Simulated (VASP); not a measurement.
# InSb in VASP: a series of runs, part 2 of 2

VASP 6.6.1. The steps go on from the part before.

## 4. Single point, r2SCAN (strain +2.5%)

Contents of POSCAR:

```
InSb
1.0
    0.0000000000      3.3615008285      3.3615008285
    3.3615008285      0.0000000000      3.3615008285
    3.3615008285      3.3615008285      0.0000000000
In Sb
1 1
Direct
    0.0000000000      0.0000000000      0.0000000000
    0.2500000000      0.2500000000      0.2500000000
```

Contents of INCAR.step1:

```
  ALGO = Normal
  EDIFF = 1E-4
  ENCUT = 520
  GGA = PE
  ISMEAR = -1
  LASPH = T
  LCHARG = F
  LREAL = F
  LWAVE = T
  NBANDS = 16
  NELM = 80
  PREC = Accurate
  SIGMA = 0.02
```

Contents of INCAR.step2:

```
  ALGO = Normal
  EDIFF = 1E-7
  ENCUT = 520
  ISIF = 2
  ISMEAR = -1
  ISTART = 1
  LASPH = T
  LCHARG = T
  LELF = T
  LMIXTAU = T
  LREAL = F
  LVHAR = T
  LWAVE = F
  METAGGA = R2SCAN
  NBANDS = 16
  NELM = 80
  PREC = Accurate
  SIGMA = 0.02
```

Contents of KPOINTS:

```
k-points
0
Gamma
  6 6 6
```

Potentials or basis: VASP PAW PBE potentials, release 64 (In_d, Sb).

On the command line:

```
$ cat potpaw_PBE.64/In_d/POTCAR potpaw_PBE.64/Sb/POTCAR > POTCAR
$ cp INCAR.step1 INCAR
$ mpirun -np 1 vasp_std > vasp.out
$ cp INCAR.step2 INCAR
$ mpirun -np 1 vasp_std > vasp.out
```

OUTCAR:

```text
EDIFF = 1E-7
   ENCUT = 520
   ISIF = 2
   ISMEAR = -1
   ISTART = 1
   LASPH = T
   LREAL = F
   METAGGA = R2SCAN
   NELM = 80
   PREC = Accurate

 ion  position               nearest neighbor table
   1  0.000  0.000  0.000-   2 2.91   2 2.91   2 2.91   2 2.91
   2  0.250  0.250  0.250-   1 2.91   1 2.91   1 2.91   1 2.91

  LATTYP: Found a face centered cubic cell.
 ALAT       =     6.7230016570

  Lattice vectors:

 A1 = (   0.0000000000,   3.3615008285,   3.3615008285)
 A2 = (   3.3615008285,   0.0000000000,   3.3615008285)
 A3 = (   3.3615008285,   3.3615008285,   0.0000000000)

Analysis of symmetry for initial positions (statically):
=====================================================================
 Subroutine PRICEL returns:
 Original cell was already a primitive cell.

 Routine SETGRP: Setting up the symmetry group for a
 face centered cubic supercell.

 Subroutine GETGRP returns: Found 24 space group operations
 (whereof 24 operations were pure point group operations)
 out of a pool of 48 trial point group operations.

The static configuration has the point symmetry T_d .

Analysis of symmetry for dynamics (positions and initial velocities):
=====================================================================
 Subroutine PRICEL returns:
 Original cell was already a primitive cell.

 Routine SETGRP: Setting up the symmetry group for a
 face centered cubic supercell.

 Subroutine GETGRP returns: Found 24 space group operations
 (whereof 24 operations were pure point group operations)
 out of a pool of 48 trial point group operations.

The dynamic configuration has the point symmetry T_d .

 Subroutine INISYM returns: Found 24 space group operations
 (whereof 24 operations are pure point group operations),
 and found     1 'primitive' translations

----------------------------------------------------------------------------------------

[... 100 lines left out ...]
   IALGO  =     38    algorithm
   IMIX   =      4    mixing-type and parameters
     AMIX     =   0.40;   BMIX     =  1.00
     AMIX_MAG =   1.60;   BMIX_MAG =  1.00
  volume/ion in A,a.u.               =      37.98       256.33
  Fermi-wavevector in a.u.,A,eV,Ry     =   1.013030  1.914350 13.962713  1.026230
  Thomas-Fermi vector in A             =   2.146175
   LORBIT       =      0    0 simple, 1 ext, 2 COOP (PROOUT), +10 PAW based schemes
   METAGGA = R2SCAN    functional components
   LHFCALC =     F    Hartree Fock is set to
   AEXX    =    0.0000 exact exchange contribution
   IVDW    =     0    specifies the selected vdW correction
   LEPSILON=     F    determine dielectric tensor
   LRPA    =     F    only Hartree local field effects (RPA)
 non-spin polarized calculation
  energy-cutoff  :      520.00
  volume of cell :       75.97
 maximum number of plane-waves:      2085
   NGX = 17   NGY = 17   NGZ = 17

 number of electron      18.0000002 magnetization

 Free energy of the ion-electron system (eV)
  ---------------------------------------------------
  ext. energy  EPLUGINS =         0.00000000
  ---------------------------------------------------
  free energy    TOTEN  =       -48.70107612 eV

  energy without entropy =      -48.70072248  energy(sigma->0) =      -48.70089930

 E-fermi :   3.8289     XC(G=0):  -8.7509

 val. band max:        3.8150035217   @ k =   0.0000   0.0000   0.0000
 cond. band min:       4.4366330899   @ k =   0.5000   0.0000   0.0000
 fundamental gap:      0.6216295681
 Fermi energy:         3.8288662885

 k-point     1 :       0.0000    0.0000    0.0000
  band No.  band energies     occupation
      1     -11.0912      2.00000
      2     -11.0912      2.00000
      3     -11.0912      2.00000
      4     -11.0196      2.00000
      5     -11.0196      2.00000
      6      -6.6295      2.00000
[... 281 lines left out ...]
      3     -11.0606      2.00000
      4     -11.0277      2.00000
      5     -11.0155      2.00000
      6      -4.9165      2.00000
[... 8 lines left out ...]
     15      13.5604      0.00000
     16      14.4090      0.00000

------------------------ aborting loop because EDIFF is reached ----------------------------------------

  FORCE on cell =-STRESS in cart. coord.  units (eV):
  Direction    XX          YY          ZZ          XY          YZ          ZX
  --------------------------------------------------------------------------------------
  -------------------------------------------------------------------------------------
  Total       -1.2734111     -1.2734111     -1.2734111      0.0000000      0.0000000      0.0000000
  in kB      -26.8565083    -26.8565083    -26.8565083      0.0000000      0.0000000      0.0000000
  external PRESSURE =     -26.8565083 kB  Pullay stress =       0.0000000 kB

 VOLUME and BASIS-vectors are now :
 -----------------------------------------------------------------------------
  energy-cutoff  :      520.00
  volume of cell :       75.97
      direct lattice vectors                 reciprocal lattice vectors
     0.000000000  3.361500829  3.361500829    -0.148743084  0.148743084  0.148743084
     3.361500829  0.000000000  3.361500829     0.148743084 -0.148743084  0.148743084
     3.361500829  3.361500829  0.000000000     0.148743084  0.148743084 -0.148743084

 POSITION                                       TOTAL-FORCE (eV/Angst)
 -----------------------------------------------------------------------------------
      0.00000      0.00000      0.00000         0.000000     -0.000000      0.000000
      1.68075      1.68075      1.68075        -0.000000      0.000000     -0.000000
 -----------------------------------------------------------------------------------
    total drift:                               -0.000002     -0.000002     -0.000002

  FREE ENERGIE OF THE ION-ELECTRON SYSTEM (eV)
  ---------------------------------------------------
  free  energy   TOTEN  =       -48.7010761171 eV

  energy  without entropy=      -48.7007224840  energy(sigma->0) =      -48.70089930
```

Run time: 3 min. Hardware: 1 thread of Intel Xeon 8259CL, shared host; peak memory 0.23 GiB.

What came out:

```yaml
Free_energy: -48.7011 eV
Pressure: -2.7 GPa
Band_gap_on_the_k_mesh: zero (filled and empty bands touch)
```

Caveat: the cell differs from its parent crystal (strain +2.5%); semilocal functionals underestimate gaps, and a narrow one can read as zero; the PAW data sets were made with another functional, which shifts forces and pressure a little; spin-orbit coupling is left out, which moves the levels of the heavy elements.

## 5. Single point, r2SCAN (strain along [111] +1.5%)

Contents of POSCAR:

```
InSb
1.0
    0.0327951300      3.3123081334      3.3123081334
    3.3123081334      0.0327951300      3.3123081334
    3.3123081334      3.3123081334      0.0327951300
In Sb
1 1
Direct
    0.0007615619      0.0007615619      0.0007615619
    0.2492384381      0.2492384381      0.2492384381
```

Contents of INCAR.step1:

```
SYSTEM = InSb
ALGO = Normal
EDIFF = 1E-4
ENCUT = 520
GGA = PE
ISMEAR = -1
LASPH = .TRUE.
LCHARG = .FALSE.
LREAL = .FALSE.
LWAVE = .TRUE.
NBANDS = 16
NELM = 80
PREC = Accurate
SIGMA = 0.02
```

Contents of INCAR.step2:

```
SYSTEM = InSb
ALGO = Normal
EDIFF = 1E-7
ENCUT = 520
ISIF = 2
ISMEAR = -1
ISTART = 1
LASPH = .TRUE.
LCHARG = .FALSE.
LMIXTAU = .TRUE.
LREAL = .FALSE.
LWAVE = .FALSE.
METAGGA = R2SCAN
NBANDS = 16
NELM = 80
PREC = Accurate
SIGMA = 0.02
```

Contents of KPOINTS:

```
k-points
0
G
  6 6 6
  0 0 0
```

On the command line:

```
$ cat potpaw_PBE.64/In_d/POTCAR potpaw_PBE.64/Sb/POTCAR > POTCAR
$ cp INCAR.step1 INCAR
$ mpirun -np 1 vasp_std > vasp.out
$ cp INCAR.step2 INCAR
$ mpirun -np 1 vasp_std > vasp.out
```

It took 4.4 min on 1 thread of Intel Xeon 8259CL, shared host; peak memory 0.23 GiB.

The run converged. Its results:

| Item | Value |
| --- | --- |
| Free energy | -48.7449 eV |
| Pressure | -0.6 GPa |
| Largest force | 0.007 eV/Å |
| Band gap on the k mesh | zero (filled and empty bands touch) |

Forces in eV/Å, atoms in the order of the input:
```
In   0.004  0.004  0.004
Sb  -0.004 -0.004 -0.004
```

Stress tensor (GPa, compression positive):
```
-0.60 -0.28 -0.28
-0.28 -0.60 -0.28
-0.28 -0.28 -0.60
```

Levels at points of the mesh, in eV from the Fermi level:
```
           k point  band 6  band 7  band 8  band 9  band 10  band 11  band 12  band 13
(0.00, 0.00, 0.00)  -10.83   -0.15   -0.07    0.00     0.00     3.12     3.22     3.22
(0.50, 0.00, 0.00)   -9.49   -5.56   -1.05   -0.99     0.66     4.02     4.05     6.42
(0.50, 0.50, 0.00)   -8.92   -5.88   -2.26   -2.17     1.50     1.66     8.36     8.38
(0.50, 0.50, 0.50)   -9.55   -5.59   -0.95   -0.95     0.82     4.11     4.11     6.50
```

Caveat: the cell differs from its parent crystal (strain along [111] +1.5%); semilocal functionals underestimate gaps, and a narrow one can read as zero; the PAW data sets were made with another functional, which shifts forces and pressure a little; spin-orbit coupling is left out, which moves the levels of the heavy elements.

## 6. Single point, HSE06

Contents of POSCAR:

```
InSb
1.0
    0.0000000000      3.2795130034      3.2795130034
    3.2795130034      0.0000000000      3.2795130034
    3.2795130034      3.2795130034      0.0000000000
In Sb
1 1
Direct
    0.0000000000      0.0000000000      0.0000000000
    0.2500000000      0.2500000000      0.2500000000
```

Contents of INCAR.step1:

```
ALGO = Normal ; EDIFF = 1E-5
ENCUT = 520 ; GGA = PE
ISIF = 2 ; ISMEAR = -1
LASPH = True ; LCHARG = False
LREAL = False ; LWAVE = True
NBANDS = 16 ; NELM = 60
PREC = Accurate ; SIGMA = 0.02
```

Contents of INCAR.step2:

```
ALGO = Normal ; EDIFF = 1E-7
ENCUT = 520 ; GGA = PE
HFSCREEN = 0.2079 ; ISIF = 2
ISMEAR = -1 ; ISTART = 1
LASPH = True ; LCHARG = False
LHFCALC = True ; LREAL = False
LWAVE = False ; NBANDS = 16
NELM = 60 ; PREC = Accurate
PRECFOCK = Normal ; SIGMA = 0.02
```

Contents of KPOINTS:

```
k-points
0
Gamma
  4 4 4
```

Potentials or basis: VASP PAW PBE potentials, release 64 (In_d, Sb).

On the command line:

```
$ cat potpaw_PBE.64/In_d/POTCAR potpaw_PBE.64/Sb/POTCAR > POTCAR
$ cp INCAR.step1 INCAR
$ mpirun -np 1 vasp_std > vasp.out
$ cp INCAR.step2 INCAR
$ mpirun -np 1 vasp_std > vasp.out
```

Run time: 32 min. Hardware: 1 thread of Intel Xeon 8259CL, shared host; peak memory 0.32 GiB.

The run converged. Its results:

| Property | Result |
| --- | --- |
| Free energy | -8.3390 eV |
| Pressure | -0.6 GPa |
| Band gap on the k mesh | 0.32 eV |

Levels at points of the mesh, in eV from the valence-band top:
```tsv
k point	band 6	band 7	band 8	band 9	band 10	band 11	band 12	band 13
(0.00, 0.00, 0.00)	-11.46	0.00	0.00	0.00	0.32	3.64	3.64	3.64
(0.50, 0.00, 0.00)	-10.04	-5.89	-1.02	-1.02	1.11	4.51	4.51	6.90
(0.50, 0.50, 0.00)	-9.40	-6.22	-2.32	-2.32	1.95	1.97	9.05	9.05
```

Caveat: the PAW data sets were made with another functional, which shifts forces and pressure a little; spin-orbit coupling is left out, which moves the levels of the heavy elements.

## 7. Overview

| level | cell | k mesh | grid for exact exchange (PRECFOCK) | share of exact exchange | screening parameter | gap on the mesh (eV) | pressure (GPa) |
| --- | --- | --- | --- | --- | --- | --- | --- |
| PBE | a = 4.638 Å, angles 60.0°, 2 atoms, atomic positions A | 6 × 6 × 6 | - | - | - | none | 1.4 |
| PBE | a = 4.754 Å, angles 60.0°, 2 atoms, atomic positions A | 6 × 6 × 6 | - | - | - | none | -1.3 |
| r2SCAN | a = 4.754 Å, angles 60.0°, 2 atoms, atomic positions A | 6 × 6 × 6 | - | - | - | none | -2.7 |
| r2SCAN | a = 4.684 Å, angles 59.3°, 2 atoms, atomic positions B | 6 × 6 × 6 | - | - | - | none | -0.6 |
| HSE06 | a = 4.638 Å, angles 60.0°, 2 atoms, atomic positions A | 4 × 4 × 4 | Normal | 0.25 | 0.2079 1/Å | 0.32 | -0.6 |

Alike in all rows: task single point; potentials or basis VASP PAW PBE potentials, release 64 (In_d, Sb); no spin polarisation; cutoff (eV) 520; smearing fermi-dirac 0.02 eV.

Caveats: spin-orbit coupling is left out, which moves the levels of the heavy elements; semilocal functionals underestimate gaps, and a narrow one can read as zero (at least some runs); the PAW data sets were made with another functional, which shifts forces and pressure a little (at least some runs).

Total energies depend on the potentials used, so only differences within one code and one set of settings carry meaning.

The gap in the log of VASP goes by the Fermi energy; the results here count the filled bands.